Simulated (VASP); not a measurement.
# SiC5 (F-43m) in VASP: further runs, part 2 of 2

VASP 6.6.1. The steps go on from the part before.

### 3 Single point, PBE

This run uses another cell than the first one, of 14.81 Å³/atom.

Input file INCAR:

```
  ALGO = Normal
  EDIFF = 1E-6
  ENCUT = 600
  GGA = PE
  GGA_COMPAT = False
  ISIF = 2
  ISMEAR = 0
  LASPH = True
  LCHARG = False
  LREAL = False
  LWAVE = False
  NBANDS = 21
  NELM = 120
  PREC = Accurate
  SIGMA = 0.1
```

Input file KPOINTS:

```
k-points
0
Gamma
  4 4 4
```

Input file POSCAR:

```
SiC5
1.0
    0.0000000000      3.5414572600      3.5414572600
    3.5414572600      0.0000000000      3.5414572600
    3.5414572600      3.5414572600      0.0000000000
Si C
1 5
Direct
    0.0000000000      0.0000000000      0.0000000000
    0.2500000000      0.2500000000      0.2500000000
    0.1250000000      0.6250000000      0.6250000000
    0.6250000000      0.6250000000      0.6250000000
    0.6250000000      0.1250000000      0.6250000000
    0.6250000000      0.6250000000      0.1250000000
```

Potentials or basis: VASP PAW PBE potentials, release 64 (Si, C).

On the command line:

```console
cat potpaw_PBE.64/Si/POTCAR potpaw_PBE.64/C/POTCAR > POTCAR
mpirun -np 1 vasp_std > vasp.out
```

OUTCAR:

```text
EDIFF = 1E-6
   ENCUT = 600
   GGA = PE
   ISIF = 2
   ISMEAR = 0
   LASPH = True
   LREAL = False
   NELM = 120
   PREC = Accurate

 ion  position               nearest neighbor table
   1  0.000  0.000  0.000-
   2  0.250  0.250  0.250-
   3  0.125  0.625  0.625-
   4  0.625  0.625  0.625-
   5  0.625  0.125  0.625-
   6  0.625  0.625  0.125-

  LATTYP: Found a face centered cubic cell.
 ALAT       =     7.0829145200

  Lattice vectors:

 A1 = (   0.0000000000,   3.5414572600,   3.5414572600)
 A2 = (   3.5414572600,   0.0000000000,   3.5414572600)
 A3 = (   3.5414572600,   3.5414572600,   0.0000000000)

Analysis of symmetry for initial positions (statically):
=====================================================================
 Subroutine PRICEL returns:
 Original cell was already a primitive cell.

 Routine SETGRP: Setting up the symmetry group for a
 face centered cubic supercell.

 Subroutine GETGRP returns: Found 24 space group operations
 (whereof 24 operations were pure point group operations)
 out of a pool of 48 trial point group operations.

The static configuration has the point symmetry T_d .

Analysis of symmetry for dynamics (positions and initial velocities):
=====================================================================
 Subroutine PRICEL returns:
 Original cell was already a primitive cell.

 Routine SETGRP: Setting up the symmetry group for a
 face centered cubic supercell.

 Subroutine GETGRP returns: Found 24 space group operations
 (whereof 24 operations were pure point group operations)
 out of a pool of 48 trial point group operations.

The dynamic configuration has the point symmetry T_d .
[... 104 lines left out ...]
   EFERMI =   0.00;   METHOD = LEGACY
   ISMEAR =     0;   SIGMA  =   0.10  broadening in eV -4-tet -1-fermi 0-gaus
   EFERMI_NEDOS =   21; number of points for ismear=-14 and -15
   IALGO  =     38    algorithm
   IMIX   =      4    mixing-type and parameters
     AMIX     =   0.40;   BMIX     =  1.00
     AMIX_MAG =   1.60;   BMIX_MAG =  1.00
  volume/ion in A,a.u.               =      14.81        99.91
  Fermi-wavevector in a.u.,A,eV,Ry     =   1.058327  1.999948 15.239290  1.120056
  Thomas-Fermi vector in A             =   2.193632
   LORBIT       =      0    0 simple, 1 ext, 2 COOP (PROOUT), +10 PAW based schemes
   GGA     = PE    functional components
   LHFCALC =     F    Hartree Fock is set to
   AEXX    =    0.0000 exact exchange contribution
   IVDW    =     0    specifies the selected vdW correction
   LEPSILON=     F    determine dielectric tensor
   LRPA    =     F    only Hartree local field effects (RPA)
 non-spin polarized calculation
 Gauss-broadening in eV      SIGMA  =   0.10
  energy-cutoff  :      600.00
  volume of cell :       88.83
 maximum number of plane-waves:      2996
   NGX = 21   NGY = 21   NGZ = 21

 number of electron      24.0000000 magnetization

 Free energy of the ion-electron system (eV)
  ---------------------------------------------------
  ext. energy  EPLUGINS =         0.00000000
  ---------------------------------------------------
  free energy    TOTEN  =       -23.69341629 eV

  energy without entropy =      -23.67249217  energy(sigma->0) =      -23.68295423

 E-fermi :   2.3888     XC(G=0):  -9.8062

 val. band max:        2.3805991717   @ k =   0.5000   0.0000   0.0000
 cond. band min:       2.4962488074   @ k =  -0.2500   0.2500   0.0000
 fundamental gap:      0.1156496357
 Fermi energy:         2.3887613738

 k-point     1 :       0.0000    0.0000    0.0000
  band No.  band energies     occupation
      1     -10.1888      2.00000
      2      -5.6417      2.00000
      3      -4.8304      2.00000
      4      -4.8304      2.00000
      5      -4.8304      2.00000
      6      -2.7484      2.00000
[... 181 lines left out ...]
     20       5.6918      0.00000
     21       5.7029      0.00000

------------------------ aborting loop because EDIFF is reached ----------------------------------------

  FORCE on cell =-STRESS in cart. coord.  units (eV):
  Direction    XX          YY          ZZ          XY          YZ          ZX
  --------------------------------------------------------------------------------------
  -------------------------------------------------------------------------------------
  Total      -13.4878855    -13.4878855    -13.4878855      0.0000000      0.0000000      0.0000000
  in kB     -243.2643363   -243.2643363   -243.2643363      0.0000000      0.0000000      0.0000000
  external PRESSURE =    -243.2643363 kB  Pullay stress =       0.0000000 kB

 VOLUME and BASIS-vectors are now :
 -----------------------------------------------------------------------------
  energy-cutoff  :      600.00
  volume of cell :       88.83
      direct lattice vectors                 reciprocal lattice vectors
     0.000000000  3.541457260  3.541457260    -0.141184818  0.141184818  0.141184818
     3.541457260  0.000000000  3.541457260     0.141184818 -0.141184818  0.141184818
     3.541457260  3.541457260  0.000000000     0.141184818  0.141184818 -0.141184818

 POSITION                                       TOTAL-FORCE (eV/Angst)
 -----------------------------------------------------------------------------------
      0.00000      0.00000      0.00000         0.000000     -0.000000      0.000000
      1.77073      1.77073      1.77073         0.000000     -0.000000     -0.000000
      4.42682      2.65609      2.65609         0.111787     -0.111787     -0.111787
      4.42682      4.42682      4.42682         0.111787      0.111787      0.111787
      2.65609      4.42682      2.65609        -0.111787      0.111787     -0.111787
      2.65609      2.65609      4.42682        -0.111787     -0.111787      0.111787
 -----------------------------------------------------------------------------------
    total drift:                                0.000000      0.000000      0.000000

  FREE ENERGIE OF THE ION-ELECTRON SYSTEM (eV)
  ---------------------------------------------------
  free  energy   TOTEN  =       -23.6934162901 eV

  energy  without entropy=      -23.6724921684  energy(sigma->0) =      -23.68295423
```

Run time: 34 s. Hardware: 1 thread of Intel Xeon 8481C, shared host; peak memory 0.23 GiB.

What came out:

* Free energy: -23.6934 eV
* Pressure: -24.3 GPa
* Band gap on the k mesh: zero (bands 12 and 13 overlap by 1.11 eV)

Caveat: the k points lie up to 0.38 Å⁻¹ apart, too coarse for converged energies and pressures of a metal.

### 4 Single point, PBE, collinear spin

This run uses another cell than the first one, of 14.81 Å³/atom.

Input file INCAR:

```
SYSTEM = SiC5
PREC = Accurate
ENCUT = 600
EDIFF = 1E-6
ISMEAR = 0
SIGMA = 0.1
LREAL = .False.
LASPH = .True.
NELM = 200
ALGO = Normal
ISIF = 2
LWAVE = .False.
LCHARG = .False.
ISPIN = 2
MAGMOM = 0 1 1 1 1 1
LORBIT = 11
GGA = PE
NBANDS = 25
GGA_COMPAT = .False.
```

Input file KPOINTS:

```
regular mesh
0
Gamma
  4 4 4
  0 0 0
```

POSCAR is that of step 3.

On the command line:

```console
cat potpaw_PBE.64/Si/POTCAR potpaw_PBE.64/C/POTCAR > POTCAR
mpirun -np 1 vasp_std > vasp.out
```

Run time: 82 s. Hardware: 1 thread of Intel Xeon 8481C, shared host; peak memory 0.29 GiB.

The run converged. Its results:

* Free energy: -23.6934 eV
* Pressure: -24.3 GPa
* Band gap on the k mesh: zero (filled and empty bands overlap)
* Net moment: 0.00 μB per cell
* Valence electrons inside the program's atomic spheres: Si 1.37; C 1.94, 1.96 (each value once)

Levels at points of the mesh, in eV from the Fermi level:
Spin up:
```
           k point  band 10  band 11  band 12  band 13  band 14  band 15
(0.00, 0.00, 0.00)    -3.26    -1.31    -1.31    -0.63    -0.63    -0.63
(0.50, 0.00, 0.00)    -0.62    -0.62    -0.01     0.18     0.18     1.04
(0.50, 0.50, 0.00)    -0.95     0.47     0.48     0.54     0.54     0.58
```
Spin down:
| k point | band 9 | band 10 | band 11 | band 12 | band 13 | band 14 | band 15 | band 16 |
| --- | --- | --- | --- | --- | --- | --- | --- | --- |
| (0.00, 0.00, 0.00) | -3.26 | -3.26 | -1.31 | -1.31 | -0.63 | -0.63 | -0.63 | 3.12 |
| (0.50, 0.00, 0.00) | -2.59 | -0.62 | -0.62 | -0.01 | 0.18 | 0.18 | 1.04 | 1.23 |
| (0.50, 0.50, 0.00) | -1.75 | -0.95 | 0.47 | 0.48 | 0.54 | 0.54 | 0.58 | 0.66 |

Caveat: the k points lie up to 0.38 Å⁻¹ apart, too coarse for converged energies and pressures of a metal.

### 5 Relaxation of cell and atoms, PBE

This run uses another cell than the first one, of 9.64 Å³/atom.

Input file INCAR:

```
ALGO = Normal ; EDIFF = 1E-7
EDIFFG = -0.01 ; ENCUT = 600
GGA = PE ; GGA_COMPAT = F
IBRION = 2 ; ISIF = 3
ISMEAR = 0 ; LASPH = T
LCHARG = F ; LREAL = F
LWAVE = F ; NELM = 120
NELMIN = 4 ; NSW = 100
PREC = Accurate ; SIGMA = 0.1
```

Input file KPOINTS:

```
k-points
0
Gamma
  10 10 10
```

Input file POSCAR:

```
SiC5
1.0
    0.0000000000      3.0697496120      3.0697496120
    3.0697496120      0.0000000000      3.0697496120
    3.0697496120      3.0697496120      0.0000000000
Si C
1 5
Direct
    0.0000000000      0.0000000000      0.0000000000
    0.2500000000      0.2500000000      0.2500000000
    0.6595693113      0.6595693113      0.6595693113
    0.0212920661      0.6595693113      0.6595693113
    0.6595693113      0.6595693113      0.0212920661
    0.6595693113      0.0212920661      0.6595693113
```

On the command line:

```console
cat potpaw_PBE.64/Si/POTCAR potpaw_PBE.64/C/POTCAR > POTCAR
mpirun -np 1 vasp_std > vasp.out
```

Run time: 79 s. Hardware: 1 thread of Intel Xeon 8481C, shared host; peak memory 0.22 GiB.

The run converged. Its results:

```
Free energy                           : -31.5169 eV
Relaxed volume                        : 9.66 Å³/atom
Relaxed cell                          : a = 4.344 Å, b = 4.344 Å, c = 4.344 Å, α = 60.00°, β = 60.00°, γ = 60.00°
Space group after relaxing (to 0.1 Å) : F-43m (No. 216)
Energy gained by relaxing             : 0.1 meV/atom
Ionic steps                           : 3
Pressure after relaxing               : 0.0 GPa
Band gap on the k mesh                : zero (bands 12 and 13 overlap by 1.20 eV)
```

Forces in eV/Å, atoms in the order of the input:
```
Si   0.000  0.000  0.000
C    0.000  0.000  0.000
C   -0.001 -0.001 -0.001
C   -0.001  0.001  0.001
C    0.001  0.001 -0.001
C    0.001 -0.001  0.001
```

Step by step:
| step | energy change (eV) | largest force (eV/Å) | pressure (GPa) | volume (Å³) |
| --- | --- | --- | --- | --- |
| 1 | 0.0000 | 0.1199 | 0.50 | 57.85 |
| 2 | 0.0012 | 0.1925 | -0.91 | 58.10 |
| 3 | -0.0007 | 0.0022 | -0.03 | 57.95 |

Final structure:
```yaml
crystal:
  lattice:
    - [0.00000, 3.07137, 3.07137]
    - [3.07137, 0.00000, 3.07137]
    - [3.07137, 3.07137, 0.00000]
  atoms:
    - { symbol: Si, position: [0.00000, 0.00000, 0.00000] }
    - { symbol: C, position: [0.25000, 0.25000, 0.25000] }
    - { symbol: C, position: [0.65937, 0.65937, 0.65937] }
    - { symbol: C, position: [0.02189, 0.65937, 0.65937] }
    - { symbol: C, position: [0.65937, 0.65937, 0.02189] }
    - { symbol: C, position: [0.65937, 0.02189, 0.65937] }
```

Levels at points of the mesh, in eV from the Fermi level:
| k point | band 10 | band 11 | band 12 | band 13 | band 14 | band 15 |
| --- | --- | --- | --- | --- | --- | --- |
| (0.00, 0.00, 0.00) | -2.28 | -2.28 | -1.65 | -1.06 | -1.06 | -1.06 |
| (0.50, 0.00, 0.00) | -1.38 | -0.77 | -0.77 | 1.65 | 1.68 | 1.68 |
| (0.50, 0.50, 0.00) | -1.14 | -1.08 | -0.86 | 0.13 | 0.13 | 1.69 |

### 6 The runs side by side

```tsv
task	spin	cell	k mesh	gap on the mesh (eV)	pressure (GPa)
single point	off	a = 4.346 Å, angles 60.0°, 6 atoms, atomic positions A	4 × 4 × 4	none	0.0
single point	off	a = 5.008 Å, angles 60.0°, 6 atoms, atomic positions B	4 × 4 × 4	none	-24.3
single point	collinear	a = 5.008 Å, angles 60.0°, 6 atoms, atomic positions B	4 × 4 × 4	none	-24.3
relaxation of cell and atoms	off	relaxed from a = 4.341 Å, angles 60.0°, 6 atoms, atomic positions C	10 × 10 × 10	none	0.0
```

Alike in all rows: level PBE; potentials or basis VASP PAW PBE potentials, release 64 (Si, C); cutoff (eV) 600; smearing gaussian 0.1 eV.

Caveats: some runs use coarse meshes.

Total energies depend on the potentials used, so only differences within one code and one set of settings carry meaning.

The gap in the log of VASP goes by the Fermi energy; the results here count the filled bands.